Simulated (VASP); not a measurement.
Set up this calculation in VASP 6.6.1, as the native input.

```yaml
Task: single point
Functional: LDA
Potentials_or_basis: VASP PAW LDA potentials, release 64 (In_d, As)
Cutoff: 500 eV
k_mesh: 10 × 10 × 10
Occupations: gaussian, width 0.1 eV
Spin: no spin polarisation
Dipole_correction: no
Further_INCAR_settings: ALGO = Normal; EDIFF = 1e-06; NBANDS = 16
```

The structure of InAs lies in POSCAR:

```
InAs
1.0
    0.0000000000      2.9968006974      3.0584085958
    2.9968006974      0.0000000000      3.0584085958
    2.9968006974      2.9968006974      0.0000000000
In As
1 1
Direct
    0.0000000000      0.0000000000      0.0000000000
    0.2500000000      0.2500000000      0.2500000000
```

This cell differs from its parent crystal: strained cell.

The input as run:

INCAR

```
PREC     = Accurate       # precision mode
ENCUT    = 500            # plane-wave cutoff, eV
EDIFF    = 1E-6           # SCF threshold, eV
ISMEAR   = 0              # smearing method
SIGMA    = 0.1            # smearing width, eV
LREAL    = False          # projectors in reciprocal space
LASPH    = True           # aspherical terms in the spheres
NELM     = 120            # most SCF steps
ALGO     = Normal         # electronic algorithm
ISIF     = 2              # what is computed and relaxed
LWAVE    = False          # write WAVECAR
LCHARG   = False          # write CHGCAR
GGA      = CA             # functional
NBANDS   = 16             # bands
GGA_COMPAT= False
```

KPOINTS

```
regular mesh
0
Gamma
  10 10 10
```

Potentials or basis: VASP PAW LDA potentials, release 64 (In_d, As).

Run with:

```sh
$ cat potpaw_LDA.64/In_d/POTCAR potpaw_LDA.64/As/POTCAR > POTCAR
$ mpirun -np 1 vasp_std > vasp.out
```

It gave:

```yaml
Pressure: -0.1 GPa
Band_gap_on_the_k_mesh: zero (filled and empty bands touch)
```

Caveat: the cell differs from its parent crystal (strained cell); semilocal functionals underestimate gaps, and a narrow one can read as zero; spin-orbit coupling is left out, which moves the levels of the heavy elements.

Run time: 120 s on 1 thread of Intel Xeon 8481C, with other jobs on the host, peak memory 0.21 GiB.
